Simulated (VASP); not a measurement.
The system is Br.

```
CELL_PARAMETERS angstrom
4.18525 -2.10295 0.00000
4.18525 2.10295 0.00000
0.00000 0.00000 8.59266
ATOMIC_POSITIONS crystal
Br 0.85583 0.14417 0.11836
Br 0.64417 0.35583 0.61836
Br 0.14417 0.85583 0.88164
Br 0.35583 0.64417 0.38164
```

```yaml
Program: VASP 6.6.1
Task: relaxation of shape and atoms at fixed volume
Functional: PBE
Potentials_or_basis: VASP PAW PBE potentials, release 64 (Br)
Cutoff: 600 eV
k_mesh: 8 × 8 × 4
Occupations: gaussian, width 0.02 eV
Spin: no spin polarisation
```

At the start: pressure 0.9 GPa; volume 37.81 Å³/atom.

Problem. How do energy, volume and symmetry change on relaxing?

Solution. Over 12 steps the energy falls by 3.1 meV/atom; space group Cmce (No. 64, to 0.1 Å) before and after.

The path:
| step | energy change (eV) | largest force (eV/Å) | pressure (GPa) | volume (Å³) |
| --- | --- | --- | --- | --- |
| 1 | 0.0000 | 0.2317 | 0.90 | 151.25 |
| 2 | -0.0099 | 0.0852 | 0.11 | 151.25 |
| 3 | -0.0103 | 0.0406 | 0.23 | 151.25 |
| 4 | -0.0108 | 0.0322 | 0.21 | 151.25 |
| 5 | -0.0116 | 0.0172 | 0.17 | 151.25 |
| 6 | -0.0116 | 0.0336 | 0.09 | 151.25 |
| 7 | -0.0119 | 0.0191 | 0.13 | 151.25 |
| 8 | -0.0120 | 0.0162 | 0.14 | 151.25 |
| 9 | -0.0123 | 0.0172 | 0.16 | 151.25 |
| 10 | -0.0121 | 0.0366 | 0.21 | 151.25 |
| 11 | -0.0123 | 0.0224 | 0.18 | 151.25 |
| 12 | -0.0124 | 0.0019 | 0.12 | 151.25 |

Final structure:
```yaml
crystal:
  lattice:
    - [4.09200, -2.12775, 0.00000]
    - [4.09200, 2.12775, 0.00000]
    - [0.00000, 0.00000, 8.68600]
  atoms:
    - { symbol: Br, position: [0.85664, 0.14336, 0.11846] }
    - { symbol: Br, position: [0.64336, 0.35664, 0.61846] }
    - { symbol: Br, position: [0.14336, 0.85664, 0.88154] }
    - { symbol: Br, position: [0.35664, 0.64336, 0.38154] }
```

Caveat: this functional lacks dispersion, which holds the molecules together, so the pressure and a relaxed volume are unreliable.

The PBE cell relaxation behind this (4 atoms in its input) took 16 min of wall time on one MPI rank of Intel Xeon 6975P-C (Granite Rapids). The command was `mpirun -np 1 vasp_std > vasp.out`. The host was shared, so the time is rough.
